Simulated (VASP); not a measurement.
A run of VASP 6.6.1 is set up as follows.

INCAR

```
PREC = Accurate ; ENCUT = 600
EDIFF = 1E-6 ; ISMEAR = 0
SIGMA = 0.02 ; LREAL = False
LASPH = True ; NELM = 120
ALGO = Normal ; ISIF = 2
LWAVE = False ; LCHARG = False
GGA = PS ; NBANDS = 60
GGA_COMPAT = False
```

The input KPOINTS:

```
Automatic mesh
0
Gamma
  6 6 6
```

File POSCAR:

```
MgF2
1.0
    4.9547965381      0.0000000000      0.0000000000
    0.0000000000      4.9547965381      0.0000000000
    0.0000000000      0.0000000000      4.9547965381
Mg F
4 8
Direct
    0.0000000000      0.5000000000      0.5000000000
    0.5000000000      0.5000000000      0.0000000000
    0.5000000000      0.0000000000      0.5000000000
    0.0000000000      0.0000000000      0.0000000000
    0.3400769856      0.1599230144      0.8400769856
    0.1599230144      0.8400769856      0.3400769856
    0.8400769856      0.3400769856      0.1599230144
    0.6599230144      0.6599230144      0.6599230144
    0.3400769856      0.3400769856      0.3400769856
    0.1599230144      0.6599230144      0.8400769856
    0.8400769856      0.1599230144      0.6599230144
    0.6599230144      0.8400769856      0.1599230144
```

Potentials or basis: VASP PAW PBE potentials, release 64 (Mg_sv, F).

Run with:

```bash
$ cat potpaw_PBE.64/Mg_sv/POTCAR potpaw_PBE.64/F/POTCAR > POTCAR
$ mpirun -np 1 vasp_std > vasp.out
```

Question: Predict the band gap on the k mesh.

Answer: 6.81 eV.

Question: Estimate the pressure.

Answer: -0.5 GPa.

Caveat: the cutoff is under 1.25 times the usual one of these potentials, so pressure, stress and relaxed cells hold a basis-set (Pulay) error; the PAW data sets were made with another functional, which shifts forces and pressure a little. A k mesh can miss the band edges.

The PBEsol single point behind this (12 atoms in its input) took 1.9 min of wall time on one MPI rank of Intel Xeon Platinum 8559C (Emerald Rapids). The host was shared with other jobs, which can slow a run.
